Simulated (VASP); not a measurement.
# Cr (Im-3m) in VASP: further runs, part 2 of 2

VASP 6.6.1. The steps go on from the part before.

**4. Single point, LDA (volume scaled by 1.04)**

INCAR

```
PREC     = Accurate       # precision mode
ENCUT    = 520            # plane-wave cutoff, eV
EDIFF    = 1E-7           # SCF threshold, eV
ISMEAR   = -1             # smearing method
SIGMA    = 0.1            # smearing width, eV
LREAL    = F              # projectors in reciprocal space
LASPH    = T              # aspherical terms in the spheres
NELM     = 100            # most SCF steps
ALGO     = Normal         # electronic algorithm
ISIF     = 2              # what is computed and relaxed
LWAVE    = F              # write WAVECAR
LCHARG   = F              # write CHGCAR
GGA      = CA             # functional
NBANDS   = 12             # bands
```

KPOINTS

```
Automatic mesh
0
Gamma
  26 26 26
```

POSCAR

```
Cr
1.0
   -1.4125959865      1.4125959865      1.4125959865
    1.4125959865     -1.4125959865      1.4125959865
    1.4125959865      1.4125959865     -1.4125959865
Cr
1
Direct
    0.0000000000      0.0000000000      0.0000000000
```

Potentials or basis: VASP PAW LDA potentials, release 64 (Cr_pv).

Run with:

```
cat potpaw_LDA.64/Cr_pv/POTCAR > POTCAR
mpirun -np 1 vasp_std > vasp.out
```

OUTCAR:

```text
PREC = Accurate
   ENCUT = 520
   EDIFF = 1E-7
   ISMEAR = -1
   LREAL = F
   LASPH = T
   NELM = 100
   ISIF = 2
   GGA = CA

 ion  position               nearest neighbor table
   1  0.000  0.000  0.000-

  LATTYP: Found a body centered cubic cell.
 ALAT       =     2.8251919730

  Lattice vectors:

 A1 = (  -1.4125959865,   1.4125959865,   1.4125959865)
 A2 = (   1.4125959865,  -1.4125959865,   1.4125959865)
 A3 = (   1.4125959865,   1.4125959865,  -1.4125959865)

[... 536 lines left out ...]
     12      28.8906      0.00000

 [... further k-points ...]

------------------------ aborting loop because EDIFF is reached ----------------------------------------

  FORCE on cell =-STRESS in cart. coord.  units (eV):
  Direction    XX          YY          ZZ          XY          YZ          ZX
  --------------------------------------------------------------------------------------
  -------------------------------------------------------------------------------------
  Total       -0.7557556     -0.7557556     -0.7557556     -0.0000000      0.0000000     -0.0000000
  in kB     -107.3935110   -107.3935110   -107.3935110     -0.0000000      0.0000000     -0.0000000
  external PRESSURE =    -107.3935110 kB  Pullay stress =       0.0000000 kB

 VOLUME and BASIS-vectors are now :
 -----------------------------------------------------------------------------
  energy-cutoff  :      520.00
  volume of cell :       11.27
      direct lattice vectors                 reciprocal lattice vectors
    -1.412595986  1.412595986  1.412595986     0.000000000  0.353958248  0.353958248
     1.412595986 -1.412595986  1.412595986     0.353958248  0.000000000  0.353958248
     1.412595986  1.412595986 -1.412595986     0.353958248  0.353958248  0.000000000

 POSITION                                       TOTAL-FORCE (eV/Angst)
 -----------------------------------------------------------------------------------
      0.00000      0.00000      0.00000        -0.000000      0.000000      0.000000
 -----------------------------------------------------------------------------------
    total drift:                                0.000000      0.000000      0.000000

  FREE ENERGIE OF THE ION-ELECTRON SYSTEM (eV)
  ---------------------------------------------------
  free  energy   TOTEN  =       -10.6254887942 eV

  energy  without entropy=      -10.6003808802  energy(sigma->0) =      -10.61293484
```

stdout:

```text
POSCAR found type information on POSCAR Cr
 POSCAR found :  1 types and       1 ions
 scaLAPACK will be used
 LDA part: xc-table for (Slater(with rela. corr.)+CA(PZ))
 , standard interpolation
 POSCAR, INCAR and KPOINTS ok, starting setup
 FFT: planning ... GRIDC
 FFT: planning ... GRID_SOFT
 FFT: planning ... GRID
 WAVECAR not read
 entering main loop
```

Run time: 32 s. Hardware: 1 thread of Intel Xeon Platinum 8488C (Sapphire Rapids), shared host; peak memory 0.17 GiB.

What came out:

```yaml
Free_energy: -10.6255 eV
Pressure: -10.7 GPa
Band_gap_on_the_k_mesh: zero (band 6 reaches 13.70 eV, above the bottom of band 7 at 10.19 eV)
```

Levels at points of the mesh, in eV from the Fermi level:
| k point | band 3 | band 4 | band 5 | band 6 | band 7 | band 8 | band 9 | band 10 |
| --- | --- | --- | --- | --- | --- | --- | --- | --- |
| (0.00, 0.00, 0.00) | -42.29 | -7.87 | -0.95 | -0.95 | -0.95 | 1.12 | 1.12 | 5.37 |
| (0.50, 0.00, 0.00) | -42.30 | -4.56 | -2.55 | 1.15 | 1.27 | 1.48 | 2.97 | 5.36 |
| (0.50, 0.50, 0.50) | -42.99 | -4.50 | -4.50 | 2.56 | 2.56 | 2.56 | 5.36 | 10.84 |

Caveat: the run has no spin polarisation. Spin polarisation is off, so any magnetic state and its effect on volume and gap are missing.

**5. Single point, LDA (volume scaled by 1.08)**

INCAR

```
  PREC = Accurate
  ENCUT = 520
  EDIFF = 1E-7
  ISMEAR = -1
  SIGMA = 0.1
  LREAL = F
  LASPH = T
  NELM = 60
  ALGO = Normal
  ISIF = 2
  LWAVE = F
  LCHARG = T
  GGA = CA
  LELF = T
  LVHAR = T
  NBANDS = 12
```

KPOINTS

```
regular mesh
0
Gamma
  26 26 26
```

POSCAR

```
Cr
1.0
   -1.4304788467      1.4304788467      1.4304788467
    1.4304788467     -1.4304788467      1.4304788467
    1.4304788467      1.4304788467     -1.4304788467
Cr
1
Direct
    0.0000000000      0.0000000000      0.0000000000
```

Run with:

```
cat potpaw_LDA.64/Cr_pv/POTCAR > POTCAR
mpirun -np 1 vasp_std > vasp.out
```

Wall time 33 s (1 thread of Intel Xeon Platinum 8488C (Sapphire Rapids), shared host); peak memory 0.17 GiB.

Results (log left out):

- Free energy: -10.5842 eV
- Pressure: -19.6 GPa
- Band gap on the k mesh: zero (band 6 reaches 13.02 eV, above the bottom of band 7 at 9.70 eV)

Levels at points of the mesh, in eV from the Fermi level:
```tsv
k point	band 4	band 5	band 6	band 7	band 8	band 9
(0.00, 0.00, 0.00)	-7.73	-0.89	-0.89	-0.89	1.07	1.07
(0.50, 0.00, 0.00)	-4.36	-2.41	1.09	1.18	1.40	2.82
(0.50, 0.50, 0.50)	-4.26	-4.26	2.43	2.43	2.43	5.34
```

Caveat: the run has no spin polarisation. Spin polarisation is off, so any magnetic state and its effect on volume and gap are missing.

**6. Overview**

| cell | gap on the mesh (eV) | pressure (GPa) |
| --- | --- | --- |
| a = 2.382 Å, angles 109.5°, 1 atom | none | 13.6 |
| a = 2.415 Å, angles 109.5°, 1 atom | none | 0.2 |
| a = 2.447 Å, angles 109.5°, 1 atom | none | -10.7 |
| a = 2.478 Å, angles 109.5°, 1 atom | none | -19.6 |

Alike in all rows: task single point; level LDA; potentials or basis VASP PAW LDA potentials, release 64 (Cr_pv); no spin polarisation; k mesh 26 × 26 × 26; cutoff (eV) 520; smearing fermi-dirac 0.1 eV.

Caveats: the run has no spin polarisation.

Absolute energies hang on the potentials; compare differences alone.
